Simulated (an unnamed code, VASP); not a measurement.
# Two plane-wave programs on Sc

File POSCAR:

```
Sc
1.0
    3.3280716152      0.0000000000      0.0000000000
   -1.6640358076      2.8821945644      0.0000000000
    0.0000000000      0.0000000000      5.2121495536
Sc
2
Direct
    0.3333333333      0.6666666667      0.2500000000
    0.6666666667      0.3333333333      0.7500000000
```

INCAR.step1

```
SYSTEM = Sc
  ALGO = Normal
  EDIFF = 1E-4
  ENCUT = 520
  GGA = PE
  ISMEAR = 0
  LASPH = .True.
  LCHARG = .False.
  LREAL = .False.
  LWAVE = .True.
  NBANDS = 18
  NELM = 100
  PREC = Accurate
  SIGMA = 0.6
```

File INCAR.step2:

```
SYSTEM = Sc
  ALGO = Normal
  EDIFF = 1E-6
  ENCUT = 520
  ISIF = 2
  ISMEAR = 0
  ISTART = 1
  LASPH = .True.
  LCHARG = .False.
  LMIXTAU = .True.
  LREAL = .False.
  LWAVE = .False.
  METAGGA = R2SCAN
  NBANDS = 18
  NELM = 100
  PREC = Accurate
  SIGMA = 0.6
```

Contents of KPOINTS:

```
k-points
0
Gamma
  11 11 6
  0 0 0
```

Input for the unnamed code:

```yaml
crystal:
  lattice:
    - [3.3280716152, 0.0, 0.0]
    - [-1.6640358076, 2.8821945644, 0.0]
    - [0.0, 0.0, 5.2121495536]
  atoms:
    - { symbol: Sc, position: [0.3333333333, 0.6666666667, 0.25] }
    - { symbol: Sc, position: [0.6666666667, 0.3333333333, 0.75] }
hamiltonian:
  xc: r2scan
  pseudopotentials:
    kind: paw
    paw:
      Sc: "pseudopotentials/Sc.paw"
basis:
  ecutwfc: 500
  fft_grid_basis: typed
kpoints:
  mp_grid: { grid: [11, 11, 6], shift: [0, 0, 0] }
magnetization:
  spin_polarized: false
scf:
  occupations: { method: gaussian, width: 0.6 }
  lower_state_search: "off"
output:
  stress: true
  write_density: true
  write_potential: true
  elf: true
  volumetric_format: npy
```

Alike in both runs: task single point; functional r2SCAN; k mesh 11 × 11 × 6; occupations gaussian, width 0.6 eV; no spin polarisation.

```csv
,VASP,unnamed code
version,VASP 6.6.1,unnamed code
potentials or method,"VASP PAW PBE potentials, release 64 (Sc_sv)","plane waves (500 eV) with PAW, scalar-relativistic"
plane-wave cutoff (eV),520,500
valence electrons in the cell,22,22
```

|  | VASP | unnamed code | unnamed code less VASP |
| --- | --- | --- | --- |
| pressure (GPa) | 0.8 | 0.6 | -0.20 |
| traceless stress, the component that is largest in VASP (GPa) | 0.50 | 0.50 | -0.008 |

VASP's potentials were made for PBE, not for r2SCAN. The functional is the same, so the differences come from potentials, cutoffs and numerics.

Time and hardware:

- unnamed code: 3.7 s of wall time on 2 threads of an Arm Neoverse V2, started by `dft run input.yaml --threads 2 --pin off --max-ram 5120MiB --backend cpu --events-out ev --progress --plain --runs-dir out`.

Each time is that of a single run on a host shared with other jobs, which can slow it. A run may also have computed things that aren't shown. The unnamed code was a development build.
